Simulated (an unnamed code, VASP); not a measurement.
TiCo2 in VASP and in the unnamed code

```xyz
6
Lattice="0.0000 3.3520 3.3520 3.3520 0.0000 3.3520 3.3520 3.3520 0.0000" Properties=species:S:1:pos:R:3 pbc="T T T"
Ti    3.3520    3.3520    3.3520
Ti    5.0280    5.0280    5.0280
Co    0.8380    0.8380    0.8380
Co    0.8380    2.5140    2.5140
Co    2.5140    2.5140    0.8380
Co    2.5140    0.8380    2.5140
```

Alike in both runs: task single point; functional PBEsol; k mesh 12 × 12 × 12; occupations gaussian, width 0.1 eV; collinear spin.

|  | VASP | unnamed code |
| --- | --- | --- |
| version | VASP 6.6.1 | unnamed code |
| potentials or method | VASP PAW PBE potentials, release 64 (Ti_sv, Co) | scalar-relativistic, plane waves, PAW |
| plane-wave cutoff (eV) | 550 | 420 |
| valence electrons in the cell | 60 | 92 |

The unnamed code gave:

* gap on the k mesh at the Fermi level (eV): none
* pressure (GPa): -11.7
* net moment per atom (μB): 0.36
* size of the moment on the site where the two differ most (μB): 0.75

Question: What did VASP give for the same quantities?

Answer: gap on the k mesh at the Fermi level (eV): none; pressure (GPa): -12.3; net moment per atom (μB): 0.34; size of the moment on the site where the two differ most (μB): 0.69.

VASP's potentials were made for PBE, not for PBEsol. Site moments also hang on the region over which each program counts them. A gap of «none» marks a metal or a gap that the smearing closes. VASP's potentials hold 60 valence electrons a cell and the unnamed code's 92, so a difference there can come from the potentials and not from the codes.

Time and hardware:

- unnamed code: 54 s of wall time on 1 thread of an Intel Xeon Platinum 8375C (Ice Lake), started by `dft run input.yaml --threads 1 --pin off --max-ram 2560MiB --backend cpu --events-out ev --progress --plain --runs-dir out`.

Each time is that of a single run on a host shared with other jobs, which can slow it. A run may also have computed things that aren't shown. The unnamed code was a development build. These times show the scale of the cost.
